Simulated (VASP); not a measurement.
# Al2O3 (R-3c) in VASP: single point with PBE

Aim: the single point of Al2O3 with PBE.

Program: VASP 6.6.1. These are calculated values, not measurements. Logs are shortened: lines on timing, memory, paths and dates and some standing lists are left out, and cuts for length are marked.

## (1) The cell of the first run

The structure is trigonal, space group R-3c (No. 167). Conventional cell: a = 4.808 Å, b = 4.808 Å, c = 13.123 Å, α = 90.00°, β = 90.00°, γ = 120.00°. Al (site symmetry 3) has 6 O at 1.87 to 1.99 Å within 2.5 Å. O (site symmetry 2) has 4 Al at 1.87 to 1.99 Å and 12 O at 2.55 to 2.90 Å within 2.9 Å.

## (2) Single point, PBE

INCAR reads:

```
ALGO = Normal ; EDIFF = 1E-6
ENCUT = 600 ; GGA = PE
GGA_COMPAT = F ; ISIF = 2
ISMEAR = 0 ; LASPH = T
LCHARG = F ; LREAL = F
LWAVE = F ; NBANDS = 35
NELM = 120 ; PREC = Accurate
SIGMA = 0.01
```

KPOINTS reads:

```
k-points
0
Gamma
  7 7 7
```

POSCAR reads:

```
Al2O3
1.0
    2.4039417618      1.3879164233      4.3742070912
   -2.4039417618      1.3879164233      4.3742070912
    0.0000000000     -2.7758328465      4.3742070912
Al O
4 6
Direct
    0.6478877067      0.6478877067      0.6478877067
    0.8521122933      0.8521122933      0.8521122933
    0.1478877067      0.1478877067      0.1478877067
    0.3521122933      0.3521122933      0.3521122933
    0.4438508616      0.0561491384      0.7500000000
    0.9438508616      0.2500000000      0.5561491384
    0.0561491384      0.7500000000      0.4438508616
    0.7500000000      0.4438508616      0.0561491384
    0.2500000000      0.5561491384      0.9438508616
    0.5561491384      0.9438508616      0.2500000000
```

Potentials or basis: VASP PAW PBE potentials, release 64 (Al, O).

Run with:

```
$ cat potpaw_PBE.64/Al/POTCAR potpaw_PBE.64/O/POTCAR > POTCAR
$ mpirun -np 1 vasp_std > vasp.out
```

OUTCAR:

```text
EDIFF = 1E-6
   ENCUT = 600
   GGA = PE
   ISIF = 2
   ISMEAR = 0
   LASPH = T
   LREAL = F
   NELM = 120
   PREC = Accurate

 ion  position               nearest neighbor table
   1  0.648  0.648  0.648-  10 1.87   9 1.87   6 1.87   8 1.99   7 1.99   5 1.99   2 2.68   4 2.82
                             4 2.82   4 2.82   2 3.25   2 3.25   2 3.25
   2  0.852  0.852  0.852-  10 1.87   6 1.87   9 1.87   7 1.99   8 1.99   5 1.99   1 2.68   3 2.82
                             3 2.82   3 2.82   1 3.25   1 3.25   1 3.25
   3  0.148  0.148  0.148-   5 1.87   7 1.87   8 1.87   6 1.99   9 1.99  10 1.99   4 2.68   2 2.82
                             2 2.82   2 2.82   4 3.25   4 3.25   4 3.25
   4  0.352  0.352  0.352-   5 1.87   8 1.87   7 1.87   9 1.99   6 1.99  10 1.99   3 2.68   1 2.82
                             1 2.82   1 2.82   3 3.25   3 3.25   3 3.25
   5  0.444  0.056  0.750-   3 1.87   4 1.87   1 1.99   2 1.99
   6  0.944  0.250  0.556-   2 1.87   1 1.87   3 1.99   4 1.99
   7  0.056  0.750  0.444-   3 1.87   4 1.87   2 1.99   1 1.99
   8  0.750  0.444  0.056-   4 1.87   3 1.87   1 1.99   2 1.99
   9  0.250  0.556  0.944-   1 1.87   2 1.87   4 1.99   3 1.99
  10  0.556  0.944  0.250-   1 1.87   2 1.87   3 1.99   4 1.99

  LATTYP: Found a trigonal (rhomboedric) cell.
 ALAT       =     5.1806308177
 COS(alpha) =     0.5693617612

  Lattice vectors:

 A1 = (   2.4039417618,   1.3879164233,   4.3742070912)
 A2 = (  -2.4039417618,   1.3879164233,   4.3742070912)
 A3 = (   0.0000000000,  -2.7758328465,   4.3742070912)

Analysis of symmetry for initial positions (statically):
=====================================================================
 Subroutine PRICEL returns:
 Original cell was already a primitive cell.

 Routine SETGRP: Setting up the symmetry group for a
 trigonal (rhombohedral) supercell.

 Subroutine GETGRP returns: Found 12 space group operations
 (whereof  6 operations were pure point group operations)
 out of a pool of 12 trial point group operations.

The static configuration has the point symmetry S_6 .
 The point group associated with its full space group is D_3d.

Analysis of symmetry for dynamics (positions and initial velocities):
=====================================================================
 Subroutine PRICEL returns:
 Original cell was already a primitive cell.

 Routine SETGRP: Setting up the symmetry group for a
 trigonal (rhombohedral) supercell.

 Subroutine GETGRP returns: Found 12 space group operations
 (whereof  6 operations were pure point group operations)
 out of a pool of 12 trial point group operations.

The dynamic configuration has the point symmetry S_6 .
 The point group associated with its full space group is D_3d.

 Subroutine INISYM returns: Found 12 space group operations
 (whereof  6 operations are pure point group operations),
 and found     1 'primitive' translations

----------------------------------------------------------------------------------------

                                     Primitive cell

  volume of cell :      87.5665

  direct lattice vectors                    reciprocal lattice vectors
     2.403941762  1.387916423  4.374207091     0.207991728  0.120084080  0.076204287
    -2.403941762  1.387916423  4.374207091    -0.207991728  0.120084080  0.076204287
     0.000000000 -2.775832847  4.374207091     0.000000000 -0.240168160  0.076204287

  length of vectors
     5.180630818  5.180630818  5.180630818     0.251967931  0.251967931  0.251967931

  position of ions in fractional coordinates (direct lattice)
     0.647887707  0.647887707  0.647887707
     0.852112293  0.852112293  0.852112293
     0.147887707  0.147887707  0.147887707
     0.352112293  0.352112293  0.352112293
     0.443850862  0.056149138  0.750000000
     0.943850862  0.250000000  0.556149138
     0.056149138  0.750000000  0.443850862
     0.750000000  0.443850862  0.056149138
     0.250000000  0.556149138  0.943850862
     0.556149138  0.943850862  0.250000000

  ion indices of the primitive-cell ions
   primitive index   ion index
                 1           1
                 2           2
                 3           3
                 4           4
                 5           5
                 6           6
                 7           7
                 8           8
                 9           9
                10          10

----------------------------------------------------------------------------------------

 KPOINTS: k-points

Automatic generation of k-mesh.
 Grid dimensions read from file:
 generate k-points for:    7    7    7

 Generating k-lattice:

  Cartesian coordinates                     Fractional coordinates (reciprocal lattice)
     0.029713104  0.017154869  0.010886327     0.142857143 -0.000000000  0.000000000
    -0.029713104  0.017154869  0.010886327    -0.000000000  0.142857143  0.000000000
     0.000000000 -0.034309737  0.010886327     0.000000000  0.000000000  0.142857143

  Length of vectors
     0.035995419  0.035995419  0.035995419

  Shift w.r.t. Gamma in fractional coordinates (k-lattice)
     0.000000000  0.000000000  0.000000000

 Subroutine IBZKPT returns following result:
 ===========================================

 Found     44 irreducible k-points:

 Following reciprocal coordinates:
            Coordinates               Weight
  0.000000  0.000000  0.000000      1.000000
  0.142857  0.000000  0.000000      6.000000
  0.285714 -0.000000  0.000000      6.000000
  0.428571  0.000000 -0.000000      6.000000
  0.142857  0.142857  0.000000      6.000000
  0.285714  0.142857 -0.000000     12.000000
[... 16 lines left out ...]
  0.285714  0.285714  0.142857      6.000000
  0.428571  0.285714  0.142857     12.000000
 [... further k-points ...]
   k-points           NKPTS =     44   k-points in BZ     NKDIM =     44   number of bands    NBANDS=     35
   number of dos      NEDOS =    301   number of ions     NIONS =     10
   total plane-waves  NPLWV =  74088
   dimension x,y,z NGX =    42 NGY =   42 NGZ =   42
   dimension x,y,z NGXF=    84 NGYF=   84 NGZF=   84
   ions per type =               4   6
   NGX,Y,Z   is equivalent  to a cutoff of  13.48, 13.48, 13.48 a.u.
   NGXF,Y,Z  is equivalent  to a cutoff of  26.96, 26.96, 26.96 a.u.
 SYSTEM =  unknown system
   PREC   = accura    normal or accurate (medium, high low for compatibility)
   ISTART =      0    job   : 0-new  1-cont  2-samecut
   ICHARG =      2    charge: 1-file 2-atom 10-const
   ISPIN  =      1    spin polarized calculation?
   LNONCOLLINEAR =      F non collinear calculations
   LSORBIT =      F    spin-orbit coupling
   LASPH  =      T    aspherical Exc in radial PAW
   ENCUT  =  600.0 eV  44.10 Ry    6.64 a.u.  10.35 10.35 10.35*2*pi/ulx,y,z
   NELM   =    120;   NELMIN=  2; NELMDL= -5     # of ELM steps
   EDIFF  = 0.1E-05   stopping-criterion for ELM
   LREAL  =      F    real-space projection
   EDIFFG = 0.1E-04   stopping-criterion for IOM
   NSW    =      0    number of steps for IOM
   IBRION =     -1    ionic relax: 0-MD 1-quasi-New 2-CG
   NFREE  =      0    steps in history (QN), initial steepest desc. (CG)
   ISIF   =      2    stress and relaxation
   ISYM   =      2    0-nonsym 1-usesym 2-fastsym
   POTIM  = 0.5000    time-step for ionic-motion
   TEBEG  =    0.0;   TEEND  =   0.0 temperature during run
   PSTRESS=    0.0 pullay stress
   NELECT =      48.0000    total number of electrons
   NUPDOWN=      -1.0000    fix difference up-down
   EMIN   =  10.00;   EMAX   =-10.00  energy-range for DOS
   EFERMI =   0.00;   METHOD = LEGACY
   ISMEAR =     0;   SIGMA  =   0.01  broadening in eV -4-tet -1-fermi 0-gaus
   EFERMI_NEDOS =   21; number of points for ismear=-14 and -15
   IALGO  =     38    algorithm
   IMIX   =      4    mixing-type and parameters
     AMIX     =   0.40;   BMIX     =  1.00
     AMIX_MAG =   1.60;   BMIX_MAG =  1.00
  volume/ion in A,a.u.               =       8.76        59.09
  Fermi-wavevector in a.u.,A,eV,Ry     =   1.339808  2.531870 24.423627  1.795086
  Thomas-Fermi vector in A             =   2.468171
   LORBIT       =      0    0 simple, 1 ext, 2 COOP (PROOUT), +10 PAW based schemes
   GGA     = PE    functional components
   LHFCALC =     F    Hartree Fock is set to
   AEXX    =    0.0000 exact exchange contribution
   IVDW    =     0    specifies the selected vdW correction
   LEPSILON=     F    determine dielectric tensor
   LRPA    =     F    only Hartree local field effects (RPA)
 non-spin polarized calculation
 Gauss-broadening in eV      SIGMA  =   0.01
  energy-cutoff  :      600.00
  volume of cell :       87.57
 maximum number of plane-waves:      2952
 NGX is ok and might be reduce to    42

 number of electron      47.9999999 magnetization

 Free energy of the ion-electron system (eV)
  ---------------------------------------------------
  ext. energy  EPLUGINS =         0.00000000
  ---------------------------------------------------
  free energy    TOTEN  =       -74.83237295 eV

  energy without entropy =      -74.83237295  energy(sigma->0) =      -74.83237295

 E-fermi :   5.8406     XC(G=0): -11.5397

 val. band max:        5.7999697732   @ k =   0.0000   0.0000   0.0000
 cond. band min:      11.6555536242   @ k =   0.0000   0.0000   0.0000
 fundamental gap:      5.8555838510
 Fermi energy:         5.8406274843

 k-point     1 :       0.0000    0.0000    0.0000
  band No.  band energies     occupation
      1     -13.2143      2.00000
      2     -10.9931      2.00000
      3     -10.7292      2.00000
      4     -10.7292      2.00000
      5     -10.4226      2.00000
      6     -10.4226      2.00000
[... 27 lines left out ...]
     34      18.9533      0.00000
     35      20.1812      0.00000
[... 843 lines left out ...]
      5     -10.6332      2.00000
      6     -10.3724      2.00000
[... 27 lines left out ...]
     34      19.1283      0.00000
     35      19.4168      0.00000

 [... further k-points ...]

------------------------ aborting loop because EDIFF is reached ----------------------------------------

  FORCE on cell =-STRESS in cart. coord.  units (eV):
  Direction    XX          YY          ZZ          XY          YZ          ZX
  --------------------------------------------------------------------------------------
  -------------------------------------------------------------------------------------
  Total       -0.1956257     -0.1956257     -0.2229442      0.0000000     -0.0000000     -0.0000000
  in kB       -3.5793048     -3.5793048     -4.0791423      0.0000000     -0.0000000     -0.0000000
  external PRESSURE =      -3.7459173 kB  Pullay stress =       0.0000000 kB

 VOLUME and BASIS-vectors are now :
 -----------------------------------------------------------------------------
  energy-cutoff  :      600.00
  volume of cell :       87.57
      direct lattice vectors                 reciprocal lattice vectors
     2.403941762  1.387916423  4.374207091     0.207991728  0.120084080  0.076204287
    -2.403941762  1.387916423  4.374207091    -0.207991728  0.120084080  0.076204287
     0.000000000 -2.775832847  4.374207091     0.000000000 -0.240168160  0.076204287

 POSITION                                       TOTAL-FORCE (eV/Angst)
 -----------------------------------------------------------------------------------
      0.00000      0.00000      8.50199         0.000000     -0.000000     -0.009865
      0.00000      0.00000     11.18195         0.000000      0.000000      0.009865
      0.00000      0.00000      1.94067         0.000000     -0.000000     -0.009865
      0.00000      0.00000      4.62064         0.000000      0.000000      0.009865
      0.93201     -1.38792      5.46776        -0.002224      0.000000      0.000000
      1.66798      0.11319      7.65486        -0.001112     -0.001926     -0.000000
     -1.66798     -0.11319      5.46776         0.001112      0.001926     -0.000000
      0.73596      1.50110      5.46776         0.001112     -0.001926     -0.000000
     -0.73596     -1.50110      7.65486        -0.001112      0.001926     -0.000000
     -0.93201      1.38792      7.65486         0.002224      0.000000      0.000000
 -----------------------------------------------------------------------------------
    total drift:                               -0.000000     -0.000000     -0.000000

  FREE ENERGIE OF THE ION-ELECTRON SYSTEM (eV)
  ---------------------------------------------------
  free  energy   TOTEN  =       -74.8323729482 eV

  energy  without entropy=      -74.8323729482  energy(sigma->0) =      -74.83237295
```

Run time: 2.2 min. Hardware: 1 thread of Intel Xeon (Emerald Rapids), shared host; peak memory 0.32 GiB.

Results:

- Free energy: -74.8324 eV
- Pressure: -0.4 GPa
- Largest force: 0.010 eV/Å
- Band gap on the k mesh: 5.86 eV

Forces in eV/Å, atoms in the order of the input:
```
Al   0.000  0.000 -0.010
Al   0.000  0.000  0.010
Al   0.000  0.000 -0.010
Al   0.000  0.000  0.010
O   -0.002  0.000  0.000
O   -0.001 -0.002  0.000
O    0.001  0.002  0.000
O    0.001 -0.002  0.000
O   -0.001  0.002  0.000
O    0.002  0.000  0.000
```

Levels at points of the mesh, in eV from the valence-band top:
```csv
k point,band 22,band 23,band 24,band 25,band 26,band 27
"(0.00, 0.00, 0.00)",-0.03,-0.03,0.00,5.86,8.91,10.37
```

A k mesh can miss the band edges.
